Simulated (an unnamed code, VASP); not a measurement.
One calculation of PbO2, two programs

```
Pb O
1.0
     0.00000    2.70199    2.70199
     2.70199    0.00000    2.70199
     2.70199    2.70199    0.00000
Pb O
1 2
Direct
  0.00000 0.00000 0.00000
  0.75000 0.75000 0.75000
  0.25000 0.25000 0.25000
```

Alike in both runs: task single point; functional LDA; k mesh 9 × 9 × 9; occupations methfessel-paxton of order 1, width 0.025 eV; no spin polarisation.

|  | VASP | unnamed code |
| --- | --- | --- |
| version | VASP 6.6.1 | unnamed code |
| potentials or method | VASP PAW LDA potentials, release 64 (Pb_d, O) | JTH PAW LDA |
| plane-wave cutoff (eV) | 520 | 1800 |
| valence electrons in the cell | 26 | 26 |

|  | VASP | unnamed code | unnamed code less VASP |
| --- | --- | --- | --- |
| gap on the k mesh at the Fermi level (eV) | none | none | - |
| pressure (GPa) | -9.8 | -9.8 | -0.04 |

LDA's correlation is that of Perdew and Zunger in VASP and of Perdew and Wang (1992) in the unnamed code. A gap of «none» marks a metal or a gap that the smearing closes.

Neither program's run includes spin-orbit coupling.

Time and hardware:

- unnamed code: 4.9 s of wall time on 2 threads of an Arm Neoverse V1, started by `dft run input.yaml --threads 2 --pin off --max-ram 5120MiB --backend cpu --events-out ev --progress --plain --runs-dir out`.

Each time is that of a single run on a host shared with other jobs, which can slow it. A time includes anything else that the run computed. The unnamed code was a development build. These times show the scale of the cost.
